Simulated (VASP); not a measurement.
Input of a VASP 6.6.1 run:

Contents of INCAR:

```
  ALGO = Normal
  EDIFF = 1E-8
  ENCUT = 520
  GGA = CA
  IBRION = 8
  ISIF = 2
  ISMEAR = -1
  LASPH = True
  LCHARG = True
  LREAL = False
  LWAVE = False
  NBANDS = 15
  NELM = 80
  NSW = 1
  PREC = Accurate
  SIGMA = 0.15
```

Contents of KPOINTS:

```
k-points
0
Gamma
  16 16 8
```

The input POSCAR:

```
FeSi2
1.0
    2.6164683295      0.0000000000      0.0000000000
    0.0000000000      2.6164683295      0.0000000000
    0.0000000000      0.0000000000      5.0119819540
Fe Si
1 2
Direct
    0.0000000000      0.0000000000      0.0000000000
    0.5000000000      0.5000000000      0.2725877863
    0.5000000000      0.5000000000      0.7274122137
```

Potentials or basis: VASP PAW LDA potentials, release 64 (Fe, Si).

The run is started by

```bash
$ cat potpaw_LDA.64/Fe/POTCAR potpaw_LDA.64/Si/POTCAR > POTCAR
$ mpirun -np 1 vasp_std > vasp.out
```

Task: Estimate the highest phonon frequency at Γ.

Result: 600 cm⁻¹.

Phonon frequencies in cm⁻¹ (negative: imaginary):
```tsv
q point	frequencies
(0.000, 0.000, 0.000)	0 0 0 246 246 327 327 398 600
```

Caveat: the cell stands under pressure or tension, which shifts response properties; the run has no spin polarisation. Spin polarisation is off, so any magnetic state and its effect on volume and gap are missing.

Time and hardware: the LDA phonon run behind this needed 6.1 min on one MPI rank of Intel Xeon 6975P-C (Granite Rapids). The host was shared with other jobs, which can slow a run.
